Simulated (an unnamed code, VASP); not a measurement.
# TiSi3W in VASP and in the unnamed code

```xyz
5
Lattice="4.9258 0.0000 0.0000 -2.4629 4.2659 0.0000 0.0000 0.0000 4.8688" Properties=species:S:1:pos:R:3 pbc="T T T"
Ti    0.0000    0.0000    2.4344
Si    2.4629    0.0000    2.4344
Si   -1.2314    2.1329    2.4344
Si    1.2314    2.1329    2.4344
W     0.0000    0.0000    0.0000
```

Alike in both runs: functional PBE; k mesh 6 × 6 × 2; occupations gaussian, width 0.1 eV; no spin polarisation.

The unnamed code relaxed the structure, and its values are those at the end. VASP's run is a single point on that final structure, the one shown.

|  | VASP | unnamed code |
| --- | --- | --- |
| version | VASP 6.6.1 | unnamed code |
| potentials or method | VASP PAW PBE potentials, release 64 (Ti_sv, Si, W_sv) | scalar-relativistic, plane waves, PAW |
| plane-wave cutoff (eV) | 520 | 420 |
| valence electrons in the cell | 38 | 38 |

|  | VASP | unnamed code | unnamed code less VASP |
| --- | --- | --- | --- |
| gap on the k mesh at the Fermi level (eV) | none | none | - |
| pressure (GPa) | 0.0 | 0.0 | -0.01 |

A gap of «none» marks a metal or a gap that the smearing closes. The functional is the same, so the differences come from potentials, cutoffs and numerics.

The k mesh is coarse, so the values compare programs but aren't converged. Neither program's run includes spin-orbit coupling.

How long it took:

|  | VASP | unnamed code |
| --- | --- | --- |
| wall time | not given | 62 s |
| run on | 1 core | 1 thread |
| processor | AMD EPYC 7R13 (Zen 3) | Arm Neoverse V1 |
| launch command | `mpirun -np 1 vasp_std > vasp.out` | `dft run input.yaml --threads 1 --pin off --max-ram 2560MiB --backend cpu --events-out ev --progress --plain --runs-dir out` |

Each run was timed once on a host shared with other jobs, which can slow it. The unnamed code's time covers its whole relaxation, of 20 steps. The unnamed code was a development build.
